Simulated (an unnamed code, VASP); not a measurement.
## AlP: VASP beside the unnamed code

```xyz
2
Lattice="0.0000 2.7550 2.7550 2.7550 0.0000 2.7550 2.7550 2.7550 0.0000" Properties=species:S:1:pos:R:3 pbc="T T T"
Al    0.0000    0.0000    0.0000
P     1.3775    1.3775    1.3775
```

Alike in both runs: task single point; functional HSE06; k mesh 6 × 6 × 6; occupations fermi-dirac, width 0.02 eV; no spin polarisation.

```csv
,VASP,unnamed code
version,VASP 6.6.1,unnamed-code development build
potentials or method,"VASP PAW PBE potentials, release 64 (Al, P), cutoff 400 eV","plane waves, all-electron PAW datasets generated for the crystal"
```

```csv
,VASP,unnamed code,unnamed code less VASP
gap on the k mesh at the Fermi level (eV),2.32,2.32,-0.004
```

The unnamed code ran all-electron here, and VASP with PAW potentials.
